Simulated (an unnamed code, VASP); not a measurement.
# MgF2 in VASP and in the unnamed code

```
CELL_PARAMETERS angstrom
4.62202 0.00000 0.00000
0.00000 4.62202 0.00000
0.00000 0.00000 3.01565
ATOMIC_POSITIONS crystal
Mg 0.00000 0.00000 0.00000
Mg 0.50000 0.50000 0.50000
F 0.30249 0.30249 0.00000
F 0.19751 0.80249 0.50000
F 0.80249 0.19751 0.50000
F 0.69751 0.69751 0.00000
```

Change from the starting cell: uniaxial_z strain -1.0%.

Alike in both runs: task single point; functional r2SCAN; k mesh 6 × 6 × 8; no spin polarisation.

```csv
,VASP,unnamed code
version,VASP 6.6.1,unnamed code
potentials or method,"VASP PAW PBE potentials, release 64 (Mg, F)","plane waves, PAW"
plane-wave cutoff (eV),660,500
occupations,"gaussian, width 0.01 eV",fixed
valence electrons in the cell,32,48
```

The unnamed code gave:

| Property | Result |
| --- | --- |
| gap on the k mesh at the Fermi level (eV) | 8.16 |
| pressure (GPa) | 1.2 |
| traceless stress, the component that is largest in VASP (GPa) | 0.98 |
| rms of the force components (eV/Å) | 0.000 |

Task: Which values does VASP return?

Result: gap on the k mesh at the Fermi level (eV): 8.12; pressure (GPa): -0.3; traceless stress, the component that is largest in VASP (GPa): 0.91; rms of the force components (eV/Å): 0.003.

VASP's potentials were made for PBE, not for r2SCAN. Atom by atom the forces differ by 0.003 eV/Å (rms over components). VASP's potentials hold 32 valence electrons a cell and the unnamed code's 48, so a difference there can come from the potentials and not from the codes.

Time and hardware:

|  | VASP | unnamed code |
| --- | --- | --- |
| wall time | not given | 7 s |
| run on | 1 core | 2 threads |
| processor | Intel Xeon 6975P-C (Granite Rapids) | AMD EPYC 7R13 (Zen 3) |
| launch command | `mpirun -np 1 vasp_std > vasp.out` | `dft run input.yaml --threads 2 --pin off --max-ram 20275MiB --backend cpu --events-out ev --progress --plain --runs-dir out` |

Each time is that of a single run on a host shared with other jobs, which can slow it. A time includes anything else that the run computed. The unnamed code was a development build.
